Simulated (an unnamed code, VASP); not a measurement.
# One calculation of Ca, two programs

```
Ca
1.0
     3.85342   -2.44556    0.00000
     3.85342    2.44556    0.00000
    -2.80286    0.00000    5.34614
Ca
2
Direct
  0.06400 0.06400 0.15300
  0.93600 0.93600 0.84700
```

Alike in both runs: task relaxation of cell and atoms; functional PBE; k mesh 4 × 4 × 4; occupations gaussian, width 0.1 eV; no spin polarisation.

|  | VASP | unnamed code |
| --- | --- | --- |
| version | VASP 6.6.1 | unnamed code |
| potentials or method | VASP PAW PBE potentials, release 64 (Ca_sv), cutoff 600 eV | scalar-relativistic, plane waves, PAW |
| valence electrons in the cell | 20 | 20 |

The unnamed code gave:

| Property | Result |
| --- | --- |
| gap on the k mesh at the Fermi level, each at its own relaxed structure (eV) | none |
| relaxed volume (Å³/atom) | 42.33 |
| relaxed cell length with the largest relative difference (Å) | 7.761 |

**Question.** What did VASP give for the same quantities?

**Answer.** gap on the k mesh at the Fermi level, each at its own relaxed structure (eV): none; relaxed volume (Å³/atom): 42.61; relaxed cell length with the largest relative difference (Å): 6.558.

A gap of «none» marks a metal or a gap that the smearing closes. One of these differences is far larger than is usual between the two programs; its cause wasn't traced.

The k mesh is coarse, so the values compare programs but aren't converged. Noted on VASP's run: the volume moved by over 15 %.
